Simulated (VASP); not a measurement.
CsH:

```
Cs H
1.0
     0.00000    3.49517    3.49517
     3.49517    0.00000    3.49517
     3.49517    3.49517    0.00000
Cs H
1 1
Direct
  0.00000 0.00000 0.00000
  0.25000 0.25000 0.25000
```

Base run:

| Item | Value |
| --- | --- |
| Program | VASP 6.6.1 |
| Functional | PBEsol |
| Potentials or basis | VASP PAW PBE potentials, release 64 (Cs_sv, H) |
| Cutoff | 500 eV |
| k mesh | 4 × 4 × 4 |
| Occupations | gaussian, width 0.01 eV |
| Spin | no spin polarisation |

Its results: band gap on the k mesh 2.77 eV (least direct gap 2.81 eV); pressure -0.4 GPa.

Problem. The run is repeated on the same cell with these changes: functional from PBEsol to PBE; k mesh from 4 × 4 × 4 to 2 × 2 × 2. What comes out?

Solution. Band gap on the k mesh 2.98 eV; pressure -0.7 GPa.

Several settings changed at once.

Caveats: some runs use coarse meshes; the structure was generated, so it needn't be the stable form of CsH; spin-orbit coupling is left out, which moves the levels of the heavy elements; the PAW data sets were made with another functional, which shifts forces and pressure a little (at least some runs).

A k mesh can miss the band edges.

Wall time of the runs with 2 atoms in the input: PBE single point, 5.7 s; PBEsol single point, 13 s. They ran on one MPI rank of Intel Xeon 8481C. Launch command: `mpirun -np 1 vasp_std > vasp.out`. Each time covers all that its run computed. The hosts were shared with other jobs, which can slow a run.
